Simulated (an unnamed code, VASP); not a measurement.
**In: VASP beside the unnamed code**

```
CELL_PARAMETERS angstrom
2.08666 3.61419 0.00000
-2.08666 3.61419 0.00000
0.00000 0.00000 10.89002
ATOMIC_POSITIONS crystal
In 0.33333 0.33334 0.25000
In 0.66666 0.66667 0.75000
```

Alike in both runs: task single point; functional r2SCAN; k mesh 9 × 9 × 3; no spin polarisation.

|  | VASP | unnamed code |
| --- | --- | --- |
| version | VASP 6.6.1 | unnamed code |
| potentials or method | VASP PAW PBE potentials, release 64 (In_d) | PAW plane waves |
| plane-wave cutoff (eV) | 520 | 500 |
| occupations | fermi-dirac, width 0.1 eV | fermi-dirac |
| valence electrons in the cell | 26 | 26 |

```tsv
	VASP	unnamed code	unnamed code less VASP
pressure (GPa)	-2.6	-2.6	+0.05
traceless stress, the component that is largest in VASP (GPa)	1.73	1.73	+0.001
```

VASP's potentials were made for PBE, not for r2SCAN. The unnamed code's warnings: structure snapped to symmetry.
